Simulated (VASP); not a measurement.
# Al3Au (I4/mmm) in VASP: further runs

Al3Au is run at these levels: PBEsol; tasks: single point.

All numbers are computed with VASP 6.6.1; they aren't measurements. Logs are shortened: lines on timing, memory, paths and dates and some standing lists are left out, and cuts for length are marked.

## 1. The cell of the first run

It takes space group I4/mmm (No. 139, tetragonal). The conventional cell has a = 3.774 Å, b = 3.774 Å, c = 7.541 Å, α = 90.00°, β = 90.00°, γ = 90.00°. Au (site symmetry 4/mmm) has 12 Al at 2.67 Å within 3.5 Å. Al (site symmetry 4/mmm) has 8 Al at 2.67 Å and 4 Au at 2.67 Å within 3.5 Å. Al (site symmetry -4m2) has 4 Au at 2.67 Å and 8 Al at 2.67 Å within 3.5 Å.

## 2. Single point, PBEsol

Contents of INCAR:

```
SYSTEM = Al3Au
  PREC = Accurate
  ENCUT = 520
  EDIFF = 1E-7
  ISMEAR = -1
  SIGMA = 0.05
  LREAL = .FALSE.
  LASPH = .TRUE.
  NELM = 100
  ALGO = Normal
  ISIF = 2
  LWAVE = .FALSE.
  LCHARG = .FALSE.
  GGA = PS
  NBANDS = 18
```

Contents of KPOINTS:

```
Automatic mesh
0
G
  9 9 9
  0 0 0
```

Contents of POSCAR:

```
Al3Au
1.0
   -1.8871300651      1.8871300651      3.7702616231
    1.8871300651     -1.8871300651      3.7702616231
    1.8871300651      1.8871300651     -3.7702616231
Au Al
1 3
Direct
    0.0000000000      0.0000000000      0.0000000000
    0.5000000000      0.5000000000      0.0000000000
    0.2500000000      0.7500000000      0.5000000000
    0.7500000000      0.2500000000      0.5000000000
```

Potentials or basis: VASP PAW PBE potentials, release 64 (Au, Al).

Started as:

```sh
$ cat potpaw_PBE.64/Au/POTCAR potpaw_PBE.64/Al/POTCAR > POTCAR
$ mpirun -np 1 vasp_std > vasp.out
```

OUTCAR:

```text
SYSTEM = Al3Au
   PREC = Accurate
   ENCUT = 520
   EDIFF = 1E-7
   ISMEAR = -1
   LREAL = .FALSE.
   LASPH = .TRUE.
   NELM = 100
   ISIF = 2
   GGA = PS

 ion  position               nearest neighbor table
   1  0.000  0.000  0.000-   4 2.67   3 2.67   3 2.67   4 2.67   3 2.67   4 2.67   4 2.67   3 2.67
                             2 2.67   2 2.67   2 2.67   2 2.67
   2  0.500  0.500  0.000-   3 2.67   4 2.67   3 2.67   4 2.67   3 2.67   4 2.67   3 2.67   4 2.67
                             1 2.67   1 2.67   1 2.67   1 2.67
   3  0.250  0.750  0.500-   1 2.67   2 2.67   1 2.67   2 2.67   1 2.67   2 2.67   1 2.67   2 2.67
                             4 2.67   4 2.67   4 2.67   4 2.67
   4  0.750  0.250  0.500-   2 2.67   1 2.67   1 2.67   2 2.67   1 2.67   2 2.67   2 2.67   1 2.67
                             3 2.67   3 2.67   3 2.67   3 2.67

  LATTYP: Found a body centered tetragonal cell.
 ALAT       =     3.7742601302
 C/A-ratio  =     1.9978811704

  Lattice vectors:

 A1 = (  -1.8871300651,   1.8871300651,   3.7702616231)
 A2 = (   1.8871300651,  -1.8871300651,   3.7702616231)
 A3 = (   1.8871300651,   1.8871300651,  -3.7702616231)

Analysis of symmetry for initial positions (statically):
=====================================================================
 Subroutine PRICEL returns:
 Original cell was already a primitive cell.

 Routine SETGRP: Setting up the symmetry group for a
 body centered tetragonal supercell.

 Subroutine GETGRP returns: Found 16 space group operations
 (whereof 16 operations were pure point group operations)
 out of a pool of 16 trial point group operations.

The static configuration has the point symmetry D_4h.

Analysis of symmetry for dynamics (positions and initial velocities):
=====================================================================
 Subroutine PRICEL returns:
 Original cell was already a primitive cell.

 Routine SETGRP: Setting up the symmetry group for a
 body centered tetragonal supercell.

 Subroutine GETGRP returns: Found 16 space group operations
 (whereof 16 operations were pure point group operations)
 out of a pool of 16 trial point group operations.

The dynamic configuration has the point symmetry D_4h.

 Subroutine INISYM returns: Found 16 space group operations
 (whereof 16 operations are pure point group operations),
 and found     1 'primitive' translations

----------------------------------------------------------------------------------------

                                     Primitive cell

  volume of cell :      53.7075

  direct lattice vectors                    reciprocal lattice vectors
    -1.887130065  1.887130065  3.770261623     0.000000000  0.264952591  0.132616792
     1.887130065 -1.887130065  3.770261623     0.264952591  0.000000000  0.132616792
     1.887130065  1.887130065 -3.770261623     0.264952591  0.264952591  0.000000000

  length of vectors
     4.619241547  4.619241547  4.619241547     0.296288860  0.296288860  0.374699547

  position of ions in fractional coordinates (direct lattice)
     0.000000000  0.000000000  0.000000000
     0.500000000  0.500000000  0.000000000
     0.250000000  0.750000000  0.500000000
     0.750000000  0.250000000  0.500000000

  ion indices of the primitive-cell ions
   primitive index   ion index
                 1           1
                 2           2
                 3           3
                 4           4

----------------------------------------------------------------------------------------

 KPOINTS: Automatic mesh

Automatic generation of k-mesh.
 Grid dimensions read from file:
 generate k-points for:    9    9    9

 Generating k-lattice:

  Cartesian coordinates                     Fractional coordinates (reciprocal lattice)
     0.000000000  0.029439177  0.014735199     0.111111111  0.000000000  0.000000000
     0.029439177  0.000000000  0.014735199     0.000000000  0.111111111  0.000000000
     0.029439177  0.029439177  0.000000000     0.000000000  0.000000000  0.111111111

  Length of vectors
     0.032920984  0.032920984  0.041633283

  Shift w.r.t. Gamma in fractional coordinates (k-lattice)
     0.000000000  0.000000000  0.000000000

 Subroutine IBZKPT returns following result:
 ===========================================

 Found     75 irreducible k-points:

 Following reciprocal coordinates:
            Coordinates               Weight
  0.000000  0.000000  0.000000      1.000000
  0.111111  0.000000 -0.000000      8.000000
  0.222222  0.000000 -0.000000      8.000000
  0.333333  0.000000 -0.000000      8.000000
  0.444444  0.000000 -0.000000      8.000000
  0.111111  0.111111 -0.000000      8.000000
[... 16 lines left out ...]
 -0.333333  0.333333  0.000000      4.000000
  0.444444  0.444444 -0.000000      8.000000
 [... further k-points ...]
   k-points           NKPTS =     75   k-points in BZ     NKDIM =     75   number of bands    NBANDS=     18
   number of dos      NEDOS =    301   number of ions     NIONS =      4
   total plane-waves  NPLWV =  46656
   dimension x,y,z NGX =    36 NGY =   36 NGZ =   36
   dimension x,y,z NGXF=    72 NGYF=   72 NGZF=   72
   ions per type =               1   3
   NGX,Y,Z   is equivalent  to a cutoff of  12.96, 12.96, 12.96 a.u.
   NGXF,Y,Z  is equivalent  to a cutoff of  25.91, 25.91, 25.91 a.u.
 SYSTEM =  Al3Au
   PREC   = accura    normal or accurate (medium, high low for compatibility)
   ISTART =      0    job   : 0-new  1-cont  2-samecut
   ICHARG =      2    charge: 1-file 2-atom 10-const
   ISPIN  =      1    spin polarized calculation?
   LNONCOLLINEAR =      F non collinear calculations
   LSORBIT =      F    spin-orbit coupling
   LASPH  =      T    aspherical Exc in radial PAW
   ENCUT  =  520.0 eV  38.22 Ry    6.18 a.u.   8.59  8.59  8.59*2*pi/ulx,y,z
   NELM   =    100;   NELMIN=  2; NELMDL= -5     # of ELM steps
   EDIFF  = 0.1E-06   stopping-criterion for ELM
   LREAL  =      F    real-space projection
   EDIFFG = 0.1E-05   stopping-criterion for IOM
   NSW    =      0    number of steps for IOM
   IBRION =     -1    ionic relax: 0-MD 1-quasi-New 2-CG
   NFREE  =      0    steps in history (QN), initial steepest desc. (CG)
   ISIF   =      2    stress and relaxation
   ISYM   =      2    0-nonsym 1-usesym 2-fastsym
   POTIM  = 0.5000    time-step for ionic-motion
   TEBEG  =    0.0;   TEEND  =   0.0 temperature during run
   PSTRESS=    0.0 pullay stress
   NELECT =      20.0000    total number of electrons
   NUPDOWN=      -1.0000    fix difference up-down
   EMIN   =  10.00;   EMAX   =-10.00  energy-range for DOS
   EFERMI =   0.00;   METHOD = LEGACY
   ISMEAR =    -1;   SIGMA  =   0.05  broadening in eV -4-tet -1-fermi 0-gaus
   EFERMI_NEDOS =   21; number of points for ismear=-14 and -15
   IALGO  =     38    algorithm
   IMIX   =      4    mixing-type and parameters
     AMIX     =   0.40;   BMIX     =  1.00
     AMIX_MAG =   1.60;   BMIX_MAG =  1.00
  volume/ion in A,a.u.               =      13.43        90.61
  Fermi-wavevector in a.u.,A,eV,Ry     =   1.177804  2.225727 18.874312  1.387223
  Thomas-Fermi vector in A             =   2.314144
   LORBIT       =      0    0 simple, 1 ext, 2 COOP (PROOUT), +10 PAW based schemes
   GGA     = PS    functional components
   LHFCALC =     F    Hartree Fock is set to
   AEXX    =    0.0000 exact exchange contribution
   IVDW    =     0    specifies the selected vdW correction
   LEPSILON=     F    determine dielectric tensor
   LRPA    =     F    only Hartree local field effects (RPA)
 non-spin polarized calculation
  energy-cutoff  :      520.00
  volume of cell :       53.71
 maximum number of plane-waves:      1462
   NGX = 17   NGY = 17   NGZ = 17

 number of electron      19.9999999 magnetization

 Free energy of the ion-electron system (eV)
  ---------------------------------------------------
  ext. energy  EPLUGINS =         0.00000000
  ---------------------------------------------------
  free energy    TOTEN  =       -15.88531457 eV

  energy without entropy =      -15.87832654  energy(sigma->0) =      -15.88182055

 E-fermi :  11.6195     XC(G=0): -11.8762

 val. band max:       11.6057760831   @ k =   0.1111   0.1111   0.1111
 cond. band min:      11.6538859105   @ k =   0.4444   0.0000  -0.0000
 fundamental gap:      0.0481098274
 Fermi energy:        11.6195332415

 k-point     1 :       0.0000    0.0000    0.0000
  band No.  band energies     occupation
      1      -1.4911      2.00000
      2       4.0603      2.00000
      3       4.2487      2.00000
      4       4.5062      2.00000
      5       4.5062      2.00000
      6       5.1704      2.00000
[... 10 lines left out ...]
     17      18.7800      0.00000
     18      18.7800      0.00000

 k-point     2 :       0.1111    0.0000   -0.0000
  band No.  band energies     occupation
      1      -1.3165      2.00000
      2       4.0803      2.00000
      3       4.2209      2.00000
      4       4.4128      2.00000
      5       4.5506      2.00000
      6       5.0923      2.00000
[... 10 lines left out ...]
     17      17.2269      0.00000
     18      18.3941      0.00000

 k-point     3 :       0.2222    0.0000   -0.0000
  band No.  band energies     occupation
      1      -0.8011      2.00000
      2       3.8429      2.00000
      3       4.0629      2.00000
      4       4.5885      2.00000
      5       4.6481      2.00000
      6       4.9288      2.00000
[... 10 lines left out ...]
     17      17.4100      0.00000
     18      19.2741      0.00000

 k-point     4 :       0.3333    0.0000   -0.0000
  band No.  band energies     occupation
      1       0.0242      2.00000
      2       3.2934      2.00000
      3       3.9167      2.00000
      4       4.6194      2.00000
      5       4.8920      2.00000
      6       4.9131      2.00000
[... 10 lines left out ...]
     17      18.5756      0.00000
     18      20.5722      0.00000

 k-point     5 :       0.4444    0.0000   -0.0000
  band No.  band energies     occupation
      1       1.0521      2.00000
      2       2.4609      2.00000
      3       3.6984      2.00000
      4       4.5221      2.00000
      5       4.9595      2.00000
      6       4.9974      2.00000
[... 10 lines left out ...]
     17      19.1829      0.00000
     18      19.3068      0.00000

 k-point     6 :       0.1111    0.1111   -0.0000
  band No.  band energies     occupation
      1      -1.0741      2.00000
      2       4.0783      2.00000
      3       4.0969      2.00000
      4       4.4328      2.00000
      5       4.5833      2.00000
      6       5.0131      2.00000
[... 10 lines left out ...]
     17      17.2565      0.00000
     18      19.5881      0.00000

 k-point     7 :       0.2222    0.1111    0.0000
  band No.  band energies     occupation
      1      -0.4971      2.00000
      2       3.7738      2.00000
      3       4.0363      2.00000
      4       4.5098      2.00000
      5       4.7009      2.00000
      6       4.8987      2.00000
[... 10 lines left out ...]
     17      19.0675      0.00000
     18      19.8270      0.00000

 k-point     8 :       0.3333    0.1111   -0.0000
  band No.  band energies     occupation
      1       0.3753      2.00000
      2       3.2351      2.00000
      3       3.8908      2.00000
      4       4.4581      2.00000
      5       4.8722      2.00000
      6       4.9690      2.00000
[... 10 lines left out ...]
     17      18.6094      0.00000
     18      19.4551      0.00000
[... 229 lines left out ...]
     17      19.7378      0.00000
     18      20.7903      0.00000

 k-point    20 :       0.3333    0.3333    0.0000
  band No.  band energies     occupation
      1       1.8761      2.00000
      2       3.0609      2.00000
      3       3.8424      2.00000
      4       4.3090      2.00000
      5       4.7703      2.00000
      6       4.8029      2.00000
[... 10 lines left out ...]
     17      19.2187      0.00000
     18      20.6891      0.00000

 k-point    21 :       0.4444    0.3333    0.0000
  band No.  band energies     occupation
      1       2.4795      2.00000
      2       2.7313      2.00000
      3       3.7680      2.00000
      4       4.5362      2.00000
      5       4.7357      2.00000
      6       5.0951      2.00000
[... 10 lines left out ...]
     17      21.2740      0.00000
     18      21.3577      0.00000

 k-point    22 :      -0.4444    0.3333    0.0000
  band No.  band energies     occupation
      1       1.6677      2.00000
      2       3.2561      2.00000
      3       3.7500      2.00000
      4       4.5277      2.00000
      5       4.8818      2.00000
      6       5.2915      2.00000
[... 10 lines left out ...]
     17      21.0478      0.00000
     18      22.7990      0.00000

 k-point    23 :      -0.3333    0.3333    0.0000
  band No.  band energies     occupation
      1       0.8706      2.00000
      2       3.5274      2.00000
      3       3.9569      2.00000
      4       4.3615      2.00000
      5       4.8957      2.00000
      6       4.9258      2.00000
[... 10 lines left out ...]
     17      19.9123      0.00000
     18      21.2696      0.00000

 k-point    24 :       0.4444    0.4444   -0.0000
  band No.  band energies     occupation
      1       2.4539      2.00000
      2       3.1517      2.00000
      3       4.0618      2.00000
      4       4.4923      2.00000
      5       4.7313      2.00000
      6       5.5798      2.00000
[... 10 lines left out ...]
     17      22.1011      0.00000
     18      23.0707      0.00000

 [... further k-points ...]

------------------------ aborting loop because EDIFF is reached ----------------------------------------

  FORCE on cell =-STRESS in cart. coord.  units (eV):
  Direction    XX          YY          ZZ          XY          YZ          ZX
  --------------------------------------------------------------------------------------
  -------------------------------------------------------------------------------------
  Total       10.0257546     10.0257546     10.0383452      0.0000000      0.0000000      0.0000000
  in kB      299.0835355    299.0835355    299.4591312      0.0000000      0.0000000      0.0000000
  external PRESSURE =     299.2087341 kB  Pullay stress =       0.0000000 kB

 VOLUME and BASIS-vectors are now :
 -----------------------------------------------------------------------------
  energy-cutoff  :      520.00
  volume of cell :       53.71
      direct lattice vectors                 reciprocal lattice vectors
    -1.887130065  1.887130065  3.770261623     0.000000000  0.264952591  0.132616792
     1.887130065 -1.887130065  3.770261623     0.264952591  0.000000000  0.132616792
     1.887130065  1.887130065 -3.770261623     0.264952591  0.264952591  0.000000000

 POSITION                                       TOTAL-FORCE (eV/Angst)
 -----------------------------------------------------------------------------------
      0.00000      0.00000      0.00000        -0.000000     -0.000000      0.000000
      0.00000      0.00000      3.77026        -0.000000     -0.000000      0.000000
      1.88713      0.00000      1.88513         0.000000      0.000000      0.000000
      0.00000      1.88713      1.88513        -0.000000     -0.000000     -0.000000
 -----------------------------------------------------------------------------------
    total drift:                               -0.000000      0.000000      0.000000

  FREE ENERGIE OF THE ION-ELECTRON SYSTEM (eV)
  ---------------------------------------------------
  free  energy   TOTEN  =       -15.8853145670 eV

  energy  without entropy=      -15.8783265401  energy(sigma->0) =      -15.88182055
```

It took 50 s on 1 thread of Intel Xeon 6975P-C (Granite Rapids), shared host; peak memory 0.24 GiB.

Results:

```
Free energy            : -15.8853 eV
Pressure               : 29.9 GPa
Band gap on the k mesh : zero (bands 10 and 11 overlap by 3.05 eV)
```

Caveat: the cell stands under pressure; the PAW data sets were made with another functional, which shifts forces and pressure a little; spin-orbit coupling is left out, which moves the levels of the heavy elements.

(Part 1 of 3 ends here.)

The gap in the log of VASP goes by the Fermi energy; the results here count the filled bands.